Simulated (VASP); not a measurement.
## Ti4Mo: single point with PBE

The system is Ti4Mo.

```
Ti Mo
1.0
    -3.62770    3.62770    1.60481
     3.62770   -3.62770    1.60481
     3.62770    3.62770   -1.60481
Ti Mo
4 1
Direct
  0.21958 0.59059 0.81016
  0.59059 0.78042 0.37101
  0.40941 0.21958 0.62899
  0.78042 0.40941 0.18984
  0.00000 0.00000 0.00000
```

```yaml
Program: VASP 6.6.1
Task: single point
Functional: PBE
Potentials_or_basis: VASP PAW PBE potentials, release 64 (Ti_sv, Mo_sv)
Cutoff: 500 eV
k_mesh: 10 × 10 × 10
Occupations: gaussian, width 0.1 eV
Spin: no spin polarisation
```

* Pressure: -0.1 GPa
* Largest force: 0.013 eV/Å
* Band gap on the k mesh: zero (bands 31 and 32 overlap by 0.84 eV)

Forces on the atoms (eV/Å):
```
Ti   0.004 -0.013  0.000
Ti   0.013  0.004  0.000
Ti  -0.013 -0.004  0.000
Ti  -0.004  0.013  0.000
Mo   0.000  0.000  0.000
```

Levels at points of the mesh, in eV from the Fermi level:
| k point | band 27 | band 28 | band 29 | band 30 | band 31 | band 32 | band 33 | band 34 | band 35 | band 36 |
| --- | --- | --- | --- | --- | --- | --- | --- | --- | --- | --- |
| (0.00, 0.00, 0.00) | -0.73 | -0.43 | -0.43 | -0.38 | -0.38 | 0.85 | 0.93 | 1.07 | 1.09 | 1.09 |
| (0.50, 0.00, 0.00) | -1.21 | -0.76 | -0.55 | -0.34 | -0.11 | -0.08 | -0.04 | 0.72 | 1.42 | 1.83 |
| (0.50, 0.50, 0.00) | -1.04 | -1.02 | -0.31 | 0.25 | 0.62 | 0.71 | 0.93 | 1.55 | 1.60 | 1.83 |
| (0.50, 0.50, 0.50) | -0.72 | -0.72 | -0.44 | -0.35 | 0.26 | 0.43 | 0.43 | 0.80 | 1.70 | 1.70 |

Run time: 13 min on 1 thread of Oxide Virtual Turin-like Processor, on a shared host, peak memory 0.46 GiB.
